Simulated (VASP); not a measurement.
# BaZrO3 (Pm-3m) in VASP: dielectric tensor with r2SCAN

Aim: the dielectric tensor of BaZrO3 with r2SCAN.

Program: VASP 6.6.1. These are calculated values, not measurements. Logs are shortened: lines on timing, memory, paths and dates and some standing lists are left out, and cuts for length are marked.

## (1) The cell of the first run

Symmetry: Pm-3m, No. 221, cubic system. The conventional cell has a = 4.289 Å, b = 4.289 Å, c = 4.289 Å, α = 90.00°, β = 90.00°, γ = 90.00°. Within 4.0 Å of Ba (site symmetry m-3m) lie 12 O at 3.03 Å and 8 Zr at 3.71 Å. Zr (site symmetry m-3m) has 6 O at 2.14 Å within 2.8 Å. O (site symmetry 4/mmm) has 2 Zr at 2.14 Å within 2.8 Å.

## (2) Dielectric tensor, r2SCAN (strain +2.0%)

The input, INCAR:

```
PREC = Accurate ; ENCUT = 520
EDIFF = 1E-8 ; ISMEAR = 0
SIGMA = 0.01 ; LREAL = False
LASPH = True ; NELM = 100
ALGO = Normal ; ISIF = 2
LWAVE = False ; LCHARG = False
METAGGA = R2SCAN ; LMIXTAU = True
LCALCEPS = True
```

The input, KPOINTS:

```
Automatic mesh
0
Gamma
  6 6 6
```

The input, POSCAR:

```
BaZrO3
1.0
    4.2894620125      0.0000000000      0.0000000000
    0.0000000000      4.2894620125      0.0000000000
    0.0000000000      0.0000000000      4.2894620125
Ba Zr O
1 1 3
Direct
    0.0000000000      0.0000000000      0.0000000000
    0.5000000000      0.5000000000      0.5000000000
    0.5000000000      0.5000000000      0.0000000000
    0.5000000000      0.0000000000      0.5000000000
    0.0000000000      0.5000000000      0.5000000000
```

Potentials or basis: VASP PAW PBE potentials, release 64 (Ba_sv, Zr_sv, O).

The run is started by

```console
$ cat potpaw_PBE.64/Ba_sv/POTCAR potpaw_PBE.64/Zr_sv/POTCAR potpaw_PBE.64/O/POTCAR > POTCAR
$ mpirun -np 1 vasp_std > vasp.out
```

OUTCAR:

```text
PREC = Accurate
   ENCUT = 520
   EDIFF = 1E-8
   ISMEAR = 0
   LREAL = False
   LASPH = True
   NELM = 100
   ISIF = 2
   METAGGA = R2SCAN

 ion  position               nearest neighbor table
   1  0.000  0.000  0.000-   3 3.03   4 3.03   5 3.03   4 3.03   5 3.03   3 3.03   5 3.03   5 3.03
                             3 3.03   4 3.03   4 3.03   3 3.03   2 3.71   2 3.71   2 3.71   2 3.71
   2  0.500  0.500  0.500-   3 2.14   4 2.14   5 2.14   3 2.14   4 2.14   5 2.14   1 3.71   1 3.71
                             1 3.71   1 3.71   1 3.71   1 3.71   1 3.71   1 3.71
   3  0.500  0.500  0.000-   2 2.14   2 2.14   1 3.03   1 3.03   1 3.03   1 3.03
   4  0.500  0.000  0.500-   2 2.14   2 2.14   1 3.03   1 3.03   1 3.03   1 3.03
   5  0.000  0.500  0.500-   2 2.14   2 2.14   1 3.03   1 3.03   1 3.03   1 3.03

  LATTYP: Found a simple cubic cell.
 ALAT       =     4.2894620125

  Lattice vectors:

 A1 = (   4.2894620125,   0.0000000000,   0.0000000000)
 A2 = (   0.0000000000,   4.2894620125,   0.0000000000)
 A3 = (   0.0000000000,   0.0000000000,   4.2894620125)

Analysis of symmetry for initial positions (statically):
=====================================================================
 Subroutine PRICEL returns:
 Original cell was already a primitive cell.

 Routine SETGRP: Setting up the symmetry group for a
 simple cubic supercell.

 Subroutine GETGRP returns: Found 48 space group operations
 (whereof 48 operations were pure point group operations)
 out of a pool of 48 trial point group operations.

The static configuration has the point symmetry O_h .

Analysis of symmetry for dynamics (positions and initial velocities):
=====================================================================
 Subroutine PRICEL returns:
 Original cell was already a primitive cell.

 Routine SETGRP: Setting up the symmetry group for a
 simple cubic supercell.

 Subroutine GETGRP returns: Found 48 space group operations
 (whereof 48 operations were pure point group operations)
 out of a pool of 48 trial point group operations.

The dynamic configuration has the point symmetry O_h .

 Subroutine INISYM returns: Found 48 space group operations
 (whereof 48 operations are pure point group operations),
 and found     1 'primitive' translations

----------------------------------------------------------------------------------------

                                     Primitive cell

  volume of cell :      78.9239

  direct lattice vectors                    reciprocal lattice vectors
     4.289462012  0.000000000  0.000000000     0.233129469  0.000000000  0.000000000
     0.000000000  4.289462012  0.000000000     0.000000000  0.233129469  0.000000000
     0.000000000  0.000000000  4.289462012     0.000000000  0.000000000  0.233129469

  length of vectors
     4.289462012  4.289462012  4.289462012     0.233129469  0.233129469  0.233129469

  position of ions in fractional coordinates (direct lattice)
     0.000000000  0.000000000  0.000000000
     0.500000000  0.500000000  0.500000000
     0.500000000  0.500000000  0.000000000
     0.500000000  0.000000000  0.500000000
     0.000000000  0.500000000  0.500000000

  ion indices of the primitive-cell ions
   primitive index   ion index
                 1           1
                 2           2
                 3           3
                 4           4
                 5           5

----------------------------------------------------------------------------------------

 KPOINTS: Automatic mesh

Automatic generation of k-mesh.
 Grid dimensions read from file:
 generate k-points for:    6    6    6

 Generating k-lattice:

  Cartesian coordinates                     Fractional coordinates (reciprocal lattice)
     0.038854911  0.000000000  0.000000000     0.166666667  0.000000000  0.000000000
     0.000000000  0.038854911  0.000000000     0.000000000  0.166666667  0.000000000
     0.000000000  0.000000000  0.038854911     0.000000000  0.000000000  0.166666667

  Length of vectors
[... 49 lines left out ...]
   NELM   =    100;   NELMIN=  2; NELMDL= -5     # of ELM steps
   EDIFF  = 0.1E-07   stopping-criterion for ELM
   LREAL  =      F    real-space projection
   EDIFFG = 0.1E-06   stopping-criterion for IOM
   NSW    =      0    number of steps for IOM
   IBRION =     -1    ionic relax: 0-MD 1-quasi-New 2-CG
   NFREE  =      0    steps in history (QN), initial steepest desc. (CG)
   ISIF   =      2    stress and relaxation
   ISYM   =      2    0-nonsym 1-usesym 2-fastsym
   POTIM  = 0.5000    time-step for ionic-motion
   TEBEG  =    0.0;   TEEND  =   0.0 temperature during run
   PSTRESS=    0.0 pullay stress
   NELECT =      40.0000    total number of electrons
   NUPDOWN=      -1.0000    fix difference up-down
   EMIN   =  10.00;   EMAX   =-10.00  energy-range for DOS
   EFERMI =   0.00;   METHOD = LEGACY
   ISMEAR =     0;   SIGMA  =   0.01  broadening in eV -4-tet -1-fermi 0-gaus
   EFERMI_NEDOS =   21; number of points for ismear=-14 and -15
   IALGO  =     38    algorithm
   IMIX   =      4    mixing-type and parameters
     AMIX     =   0.40;   BMIX     =  1.00
     AMIX_MAG =   1.60;   BMIX_MAG =  1.00
  volume/ion in A,a.u.               =      15.78       106.52
  Fermi-wavevector in a.u.,A,eV,Ry     =   1.305245  2.466555 23.179759  1.703664
  Thomas-Fermi vector in A             =   2.436127
   LORBIT       =      0    0 simple, 1 ext, 2 COOP (PROOUT), +10 PAW based schemes
   METAGGA = R2SCAN    functional components
   LHFCALC =     F    Hartree Fock is set to
   AEXX    =    0.0000 exact exchange contribution
   IVDW    =     0    specifies the selected vdW correction
   LEPSILON=     F    determine dielectric tensor
   LRPA    =     F    only Hartree local field effects (RPA)
   LRPA       =     F
 non-spin polarized calculation
 Gauss-broadening in eV      SIGMA  =   0.01
  energy-cutoff  :      520.00
  volume of cell :       78.92
 maximum number of plane-waves:      2176
 NGX is ok and might be reduce to    32
   NGX = 15   NGY = 15   NGZ = 15

 Total electronic dipole moment: p[elc]=(     0.00000    -0.00000     0.00000 ) |e| Angst

 Total electronic dipole moment: p[elc]=(    -0.00000     0.00000    -0.00000 ) |e| Angst

 number of electron      39.9999978 magnetization

 Free energy of the ion-electron system (eV)
  ---------------------------------------------------
  ext. energy  EPLUGINS =         0.00000000
  ---------------------------------------------------
  free energy    TOTEN  =       -85.00751669 eV

  energy without entropy =      -85.00751669  energy(sigma->0) =      -85.00751669

 E-fermi :   3.1667     XC(G=0): -11.0170

 val. band max:        3.0075271716   @ k =   0.5000   0.5000   0.5000
 cond. band min:   10000.0000000000   @ k =   0.0000   0.0000   0.0000
 fundamental gap:   9996.9924728284
 Fermi energy:         3.1666755797

 k-point     1 :       0.0000    0.0000    0.0000
  band No.  band energies     occupation
      1     -45.9612      2.00000
      2     -23.3150      2.00000
      3     -23.3150      2.00000
      4     -23.3150      2.00000
      5     -23.2167      2.00000
      6     -14.2121      2.00000
[... 637 lines left out ...]
     23   10000.0000      0.00000
     24   10000.0000      0.00000

 [... further k-points ...]

------------------------ aborting loop because EDIFF is reached ----------------------------------------

            Ionic dipole moment: p[ion]=(   -51.47354   -51.47354   -51.47354 ) |e| Angst

 Total electronic dipole moment: p[elc]=(     0.00000     0.00000     0.01519 ) |e| Angst

 MACROSCOPIC STATIC DIELECTRIC TENSOR (including local field effects)
 ------------------------------------------------------
           4.482148     0.000000     0.000000
          -0.000000     4.482148    -0.000000
           0.000000     0.000000     4.482148
 ------------------------------------------------------

 PIEZOELECTRIC TENSOR (including local field effects) (e Angst)
          XX          YY          ZZ          XY          YZ          ZX
  --------------------------------------------------------------------------------
  x     0.00000     0.00000     0.00000     0.00000     0.00000     0.00000
  y     0.00000     0.00000     0.00000     0.00000     0.00000     0.00000
  z     0.00000     0.00000     0.00000     0.00000     0.00000     0.00000

 PIEZOELECTRIC TENSOR (including local field effects) (C/m^2)
          XX          YY          ZZ          XY          YZ          ZX
  --------------------------------------------------------------------------------
  x     0.00000     0.00000     0.00000     0.00000     0.00000     0.00000
  y     0.00000     0.00000     0.00000     0.00000     0.00000     0.00000
  z     0.00000     0.00000     0.00000     0.00000     0.00000     0.00000

 BORN EFFECTIVE CHARGES (including local field effects) (in |e|, cummulative output)
 ---------------------------------------------------------------------------------
 ion    1
    1     2.65923    -0.00000     0.00000
    2     0.00000     2.65923     0.00000
    3     0.00000    -0.00000     2.65923
 ion    2
    1     6.02110    -0.00000    -0.00000
    2    -0.00000     6.02110     0.00000
    3    -0.00000    -0.00000     6.02110
 ion    3
    1    -1.95565    -0.00000     0.00000
    2     0.00000    -1.95565     0.00000
    3    -0.00000     0.00000    -4.76902
 ion    4
    1    -1.95565    -0.00000    -0.00000
    2     0.00000    -4.76902     0.00000
    3     0.00000    -0.00000    -1.95565
 ion    5
    1    -4.76902     0.00000    -0.00000
    2    -0.00000    -1.95565    -0.00000
    3    -0.00000     0.00000    -1.95565

  FORCE on cell =-STRESS in cart. coord.  units (eV):
  Direction    XX          YY          ZZ          XY          YZ          ZX
  --------------------------------------------------------------------------------------
  -------------------------------------------------------------------------------------
  Total       -3.8157967     -3.8157967     -3.8157967     -0.0000000     -0.0000000      0.0000000
  in kB      -77.4617558    -77.4617558    -77.4617558     -0.0000000     -0.0000000      0.0000000
  external PRESSURE =     -77.4617558 kB  Pullay stress =       0.0000000 kB

 VOLUME and BASIS-vectors are now :
 -----------------------------------------------------------------------------
  energy-cutoff  :      520.00
  volume of cell :       78.92
      direct lattice vectors                 reciprocal lattice vectors
     4.289462012  0.000000000  0.000000000     0.233129469  0.000000000  0.000000000
     0.000000000  4.289462012  0.000000000     0.000000000  0.233129469  0.000000000
     0.000000000  0.000000000  4.289462012     0.000000000  0.000000000  0.233129469

 POSITION                                       TOTAL-FORCE (eV/Angst)
 -----------------------------------------------------------------------------------
      0.00000      0.00000      0.00000         0.000000      0.000000      0.000000
      2.14473      2.14473      2.14473         0.000000      0.000000      0.000000
      2.14473      2.14473      0.00000         0.000000      0.000000      0.000000
      2.14473      0.00000      2.14473         0.000000      0.000000      0.000000
      0.00000      2.14473      2.14473         0.000000      0.000000      0.000000
 -----------------------------------------------------------------------------------
    total drift:                                0.000000     -0.000000     -0.000000

  FREE ENERGIE OF THE ION-ELECTRON SYSTEM (eV)
  ---------------------------------------------------
  free  energy   TOTEN  =       -85.0075166889 eV

  energy  without entropy=      -85.0075166889  energy(sigma->0) =      -85.00751669
```

It took 40 min on 1 thread of AMD EPYC 9R45 (Zen 5), shared host; peak memory 0.43 GiB.

Results:

* Band gap on the k mesh: 3.52 eV (least direct gap 3.83 eV)
* Electronic dielectric tensor (diagonal): 4.48
* Born charges (mean of the diagonal): Ba +2.66; Zr +6.02; O -2.89 e

Levels at points of the mesh, in eV from the valence-band top:
```tsv
k point	band 18	band 19	band 20	band 21	band 22	band 23
(0.00, 0.00, 0.00)	-0.31	-0.31	-0.31	3.52	3.52	3.52
(0.50, 0.00, 0.00)	-1.51	-0.56	-0.56	3.90	5.75	5.75
(0.50, 0.50, 0.00)	-0.94	-0.94	-0.07	5.73	5.73	6.55
(0.50, 0.50, 0.50)	0.00	0.00	0.00	6.34	6.34	6.34
```

Electronic dielectric tensor:
```
4.48 0.00 0.00
0.00 4.48 0.00
0.00 0.00 4.48
```

Born effective charge tensors (e):
atom 1, Ba
```
2.66 0.00 0.00
0.00 2.66 0.00
0.00 0.00 2.66
```
atom 2, Zr
```
6.02 0.00 0.00
0.00 6.02 0.00
0.00 0.00 6.02
```
atom 3, O
```
-1.96  0.00  0.00
 0.00 -1.96  0.00
 0.00  0.00 -4.77
```
atom 4, O
```
-1.96  0.00  0.00
 0.00 -4.77  0.00
 0.00  0.00 -1.96
```
atom 5, O
```
-4.77  0.00  0.00
 0.00 -1.96  0.00
 0.00  0.00 -1.96
```

Dipole moments of the cell (e·Å, modulo the quantum): ionic -51.474, -51.474, -51.474; electronic 0.000, 0.000, 0.015

Caveat: the cell differs from its parent crystal (strain +2.0%); the PAW data sets were made with another functional, which shifts forces and pressure a little; spin-orbit coupling is left out, which moves the levels of the heavy elements. A k mesh can miss the band edges.

The gap in the log of VASP goes by the Fermi energy; the results here count the filled bands.